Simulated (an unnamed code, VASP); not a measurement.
One calculation of Mo, two programs

The input INCAR:

```
PREC = Accurate ; ENCUT = 400
EDIFF = 1E-6 ; ISMEAR = 1
SIGMA = 0.1 ; LREAL = False
LASPH = True ; NELM = 120
ALGO = Normal ; ISIF = 2
LWAVE = False ; LCHARG = False
LDIPOL = True ; IDIPOL = 3
DIPOL = 0.5 0.5 0.648 ; GGA = PE
IVDW = 12 ; NBANDS = 66
GGA_COMPAT = False ; NELMDL = -8
```

KPOINTS

```
regular mesh
0
Gamma
  12 8 1
```

File POSCAR:

```
Mo
1.0
    2.9732536396      0.0000000000      0.0000000000
    0.0000000000      4.2048156413      0.0000000000
    0.0000000000      0.0000000000     28.3289964883
Mo
8
Direct
    0.5000000000      0.0000000000      0.5206978181
    0.0000000000      0.5000000000      0.5304414853
    0.0000000000      1.0000000000      0.6075160193
    0.5000000000      0.5000000000      0.6083046143
    0.5000000000      1.0000000000      0.6895749986
    0.0000000000      0.5000000000      0.6895424330
    0.0000000000      0.0000000000      0.7707112415
    0.5000000000      0.5000000000      0.7691129540
```

Input for the unnamed code:

```yaml
crystal:
  lattice:
    - [2.9732536396, 0.0, 0.0]
    - [0.0, 4.2048156413, 0.0]
    - [0.0, 0.0, 28.3289964883]
  atoms:
    - { symbol: Mo, position: [0.5, 0.0, 0.5206978181] }
    - { symbol: Mo, position: [0.0, 0.5, 0.5304414853] }
    - { symbol: Mo, position: [0.0, 1.0, 0.6075160193] }
    - { symbol: Mo, position: [0.5, 0.5, 0.6083046143] }
    - { symbol: Mo, position: [0.5, 1.0, 0.6895749986] }
    - { symbol: Mo, position: [0.0, 0.5, 0.689542433] }
    - { symbol: Mo, position: [0.0, 0.0, 0.7707112415] }
    - { symbol: Mo, position: [0.5, 0.5, 0.769112954] }
basis:
  ecutwfc: 420
kpoints:
  mp_grid: { grid: [12, 8, 1] }
hamiltonian:
  xc: pbe
  dispersion: d3bj
  pseudopotentials: { kind: paw, paw: { folder: soft_1 } }
scf:
  occupations: { method: methfessel_paxton, width: 0.1 }
  n_extra_bands: 8
  max_iter: 160
output:
  forces: true
  eigenvalues: true
  write_density: true
  write_potential: true
  elf: true
  volumetric_format: npy
efield:
  axis: 3
  dipole_correction: true
```

Alike in both runs: task single point; functional PBE; dispersion D3(BJ); k mesh 12 × 8 × 1; occupations methfessel-paxton of order 1, width 0.1 eV; no spin polarisation.

|  | VASP | unnamed code |
| --- | --- | --- |
| version | VASP 6.6.1 | unnamed code |
| potentials or method | VASP PAW PBE potentials, release 64 (Mo_sv) | scalar-relativistic, plane waves, PAW |
| plane-wave cutoff (eV) | 400 | 420 |
| valence electrons in the cell | 112 | 112 |

VASP gave:

| Property | Result |
| --- | --- |
| gap on the k mesh at the Fermi level (eV) | none |
| rms of the force components (eV/Å) | 0.214 |

What did the unnamed code give for the same quantities?

gap on the k mesh at the Fermi level (eV): none; rms of the force components (eV/Å): 0.216.

Atom by atom the forces differ by 0.011 eV/Å (rms over components). A gap of «none» marks a metal or a gap that the smearing closes. The unnamed code's warnings: xc potential rough in thin density.

Cost of the runs:

|  | unnamed code | VASP |
| --- | --- | --- |
| wall time | 25 s | not given |
| run on | 4 threads | 1 core |
| processor | Intel Xeon Platinum 8488C (Sapphire Rapids) | Intel Xeon 8259CL |
| launch command | `dft run input.yaml --threads 4 --pin off --max-ram 10240MiB --backend cpu --events-out ev --progress --plain --runs-dir out` | `mpirun -np 1 vasp_std > vasp.out` |

Each run was timed once on a host shared with other jobs, which can slow it. A run may also have computed things that aren't shown. The unnamed code was a development build. These times show the scale of the cost.
